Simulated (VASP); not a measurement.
Crystal: Co.

```
CELL_PARAMETERS angstrom
-1.40414 1.40414 1.40414
1.40414 -1.40414 1.40414
1.40414 1.40414 -1.40414
ATOMIC_POSITIONS crystal
Co 0.00000 0.00000 0.00000
```

- Program: VASP 6.6.1
- Task: relaxation of cell and atoms
- Functional: revPBE
- Potentials or basis: VASP PAW PBE potentials, release 64 (Co)
- Cutoff: 600 eV
- k mesh: 16 × 16 × 16
- Occupations: fermi-dirac, width 0.1 eV
- Spin: no spin polarisation

At the start: pressure -6.3 GPa; volume 11.07 Å³/atom.

Question: Where does the relaxation end?

Answer: Over 3 steps the energy falls by 6.9 meV/atom and the volume is 10.74 Å³/atom (-3.1 %); space group Im-3m (No. 229, to 0.05 Å).

Step by step:
```tsv
step	energy change (eV)	largest force (eV/Å)	pressure (GPa)	volume (Å³)
1	0.0000	0.0000	-6.31	11.07
2	0.0011	0.0000	7.76	10.39
3	-0.0069	0.0000	-0.01	10.74
```

Final structure:
```cif
data_structure
_symmetry_space_group_name_H-M 'P 1'
_symmetry_Int_Tables_number 1
_cell_length_a 2.4070
_cell_length_b 2.4070
_cell_length_c 2.4070
_cell_angle_alpha 109.471
_cell_angle_beta 109.471
_cell_angle_gamma 109.471
_cell_volume 10.74
loop_
_atom_site_label
_atom_site_type_symbol
_atom_site_fract_x
_atom_site_fract_y
_atom_site_fract_z
_atom_site_occupancy
Co1 Co 0.00000 0.00000 0.00000 1
```

Caveat: the PAW data sets were made with another functional, which shifts forces and pressure a little; the run has no spin polarisation.

The revPBE cell relaxation behind this needed 55 s of wall time on one MPI rank of AMD EPYC 7R43 (Zen 3). The command was `mpirun -np 1 vasp_std > vasp.out`. The host was shared, so the time is rough.
